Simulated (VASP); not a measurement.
Wanted: the native input for a VASP 6.6.1 run.

- Task: single point
- Functional: PBE
- Potentials or basis: VASP PAW PBE potentials, release 64 (Al, Ru_pv)
- Cutoff: 500 eV
- k mesh: 6 × 6 × 2
- Occupations: gaussian, width 0.1 eV
- Spin: no spin polarisation
- Dipole correction: no
- Further INCAR settings: ALGO = Normal; EDIFF = 1e-06; NBANDS = 46

The structure of AlRu5 lies in POSCAR:

```
AlRu5
1.0
    2.7563183670      0.0000000000      0.0000000000
   -1.3781591835      2.3870417267      0.0000000000
    0.0000000000      0.0000000000     12.6323957926
Al Ru
1 5
Direct
    0.0000000000      0.0000000000      0.0000000000
    0.3333333333      0.6666666667      0.1654721582
    0.0000000000      0.0000000000      0.3325971088
    0.3333333333      0.6666666667      0.5000000000
    0.3333333333      0.6666666667      0.8345278418
    0.0000000000      0.0000000000      0.6674028912
```

The input as run:

INCAR

```
SYSTEM = AlRu5
ALGO = Normal
EDIFF = 1E-6
ENCUT = 500
GGA = PE
GGA_COMPAT = .False.
ISIF = 2
ISMEAR = 0
LASPH = .True.
LCHARG = .True.
LELF = .True.
LREAL = .False.
LVHAR = .True.
LWAVE = .False.
NBANDS = 46
NELM = 120
PREC = Accurate
SIGMA = 0.1
```

KPOINTS

```
k-points
0
Gamma
  6 6 2
  0 0 0
```

Potentials or basis: VASP PAW PBE potentials, release 64 (Al, Ru_pv).

Command:

```sh
$ cat potpaw_PBE.64/Al/POTCAR potpaw_PBE.64/Ru_pv/POTCAR > POTCAR
$ mpirun -np 1 vasp_std > vasp.out
```

It gave:

| Property | Result |
| --- | --- |
| Pressure | 0.3 GPa |
| Largest force | 0.131 eV/Å |
| Band gap on the k mesh | zero (an odd number of electrons rules out a gap without spin polarisation) |

Caveat: the k points lie up to 0.44 Å⁻¹ apart, too coarse for converged energies and pressures of a metal.

Run time: 64 s on 1 thread of Intel(R) Xeon(R) Processor (Emerald Rapids), on a shared host, peak memory 0.2 GiB.
